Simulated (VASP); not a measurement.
Input of a VASP 6.6.1 run:

INCAR

```
SYSTEM = AlNi
PREC     = Accurate       ! precision mode
ENCUT    = 520            ! plane-wave cutoff, eV
EDIFF    = 1E-7           ! SCF threshold, eV
ISMEAR   = -1             ! smearing method
SIGMA    = 0.1            ! smearing width, eV
LREAL    = .FALSE.        ! projectors in reciprocal space
LASPH    = .TRUE.         ! aspherical terms in the spheres
NELM     = 80             ! most SCF steps
ALGO     = Normal         ! electronic algorithm
ISIF     = 2              ! what is computed and relaxed
LWAVE    = .FALSE.        ! write WAVECAR
LCHARG   = .TRUE.         ! write CHGCAR
LDIPOL   = .TRUE.       
IDIPOL   = 3            
DIPOL    = 0.5 0.5 0.500
LELF     = .TRUE.         ! ELF
LVHAR    = .TRUE.       
LVACPOTAV= .TRUE.       
NBANDS   = 28             ! bands
```

Contents of KPOINTS:

```
Automatic mesh
0
G
  13 9 1
  0 0 0
```

Contents of POSCAR:

```
AlNi
1.0
    2.8328540745      0.0000000000      0.0000000000
    0.0000000000      4.0062606523      0.0000000000
    0.0000000000      0.0000000000     20.0063000000
Ni Al
3 3
Direct
    0.7500000000      0.2500000000      0.4060079951
    0.7500000000      0.7500000000      0.5000000252
    0.7500000000      0.2500000000      0.5939919781
    0.2500000000      0.7500000000      0.3955426814
    0.2500000000      0.2500000000      0.4999999867
    0.2500000000      0.7500000000      0.6044573335
```

Potentials or basis: VASP PAW LDA potentials, release 64 (Ni, Al).

The run is started by

```console
$ cat potpaw_LDA.64/Ni/POTCAR potpaw_LDA.64/Al/POTCAR > POTCAR
$ mpirun -np 1 vasp_std > vasp.out
```

Q: Estimate the largest force.

A: 0.028 eV/Å.

Forces on the atoms (eV/Å):
```
Ni   0.000  0.000 -0.028
Ni   0.000  0.000  0.000
Ni   0.000  0.000  0.028
Al   0.000  0.000 -0.009
Al   0.000  0.000  0.000
Al   0.000  0.000  0.009
```

Spin polarisation is off, so any magnetic state and its effect on volume and gap are missing.

The LDA single point behind this (6 atoms in its input) took 3.5 min of wall time on one MPI rank of Intel Xeon Platinum 8488C (Sapphire Rapids). The host was shared with other jobs, which can slow a run.
